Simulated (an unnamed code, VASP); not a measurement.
Tl: VASP beside the unnamed code

INCAR

```
SYSTEM = Tl
  PREC = Accurate
  ENCUT = 520
  EDIFF = 1E-7
  ISMEAR = -1
  SIGMA = 0.1
  LREAL = .False.
  LASPH = .True.
  NELM = 100
  ALGO = Normal
  ISIF = 2
  LWAVE = .False.
  LCHARG = .False.
  NBANDS = 20
```

Contents of KPOINTS:

```
regular mesh
0
Gamma
  10 10 10
  0 0 0
```

Contents of POSCAR:

```
Tl
1.0
    0.0000000000      2.8134813065      2.8134813065
    2.8134813065      0.0000000000      2.8134813065
    2.8134813065      2.8134813065      0.0000000000
Tl
2
Direct
   -0.1250000000     -0.1250000000     -0.1250000000
    0.1250000000      0.1250000000      0.1250000000
```

Input for the unnamed code:

```yaml
crystal:
  lattice:
    - [0.0, 2.8134813065, 2.8134813065]
    - [2.8134813065, 0.0, 2.8134813065]
    - [2.8134813065, 2.8134813065, 0.0]
  atoms:
    - { symbol: Tl, position: [-0.125, -0.125, -0.125] }
    - { symbol: Tl, position: [0.125, 0.125, 0.125] }
kpoints:
  mp_grid: { grid: [10, 10, 10] }
scf:
  occupations: { method: fermi_dirac, width: 0.1 }
hamiltonian:
  xc: lda
  pseudopotentials: { kind: all_electron, lapw: { basis_error: 0.001 } }
output:
  forces: true
  stress: true
  eigenvalues: true
  populations: true
```

Change from the starting cell: volume scaled by 0.58, LAPW.

Alike in both runs: task single point; functional LDA; k mesh 10 × 10 × 10; occupations fermi-dirac, width 0.1 eV; no spin polarisation.

|  | VASP | unnamed code |
| --- | --- | --- |
| version | VASP 6.6.1 | unnamed code |
| potentials or method | VASP PAW LDA potentials, release 64 (Tl_d), cutoff 520 eV | all-electron LAPW, scalar-relativistic |

The unnamed code gave:

- pressure (GPa): 57.5

**Question.** What did VASP give for the same quantities?

**Answer.** Pressure (GPa): 58.4.

LDA's correlation is that of Perdew and Zunger in VASP and of Perdew and Wang (1992) in the unnamed code. Both programs put the cell under a high pressure, so it lies far from rest at this level. The unnamed code ran all-electron here, and VASP with PAW potentials.

Spin-orbit coupling is off throughout.

How long it took:

- unnamed code: 31 s of wall time on 1 thread of an Arm Neoverse V2, started by `dft run input.yaml --threads 1 --pin off --max-ram 2048MiB --backend cpu --events-out ev --progress --plain --runs-dir out`.

Each run was timed once on a shared host, so it is rough. A time includes anything else that the run computed. The unnamed code was a development build.
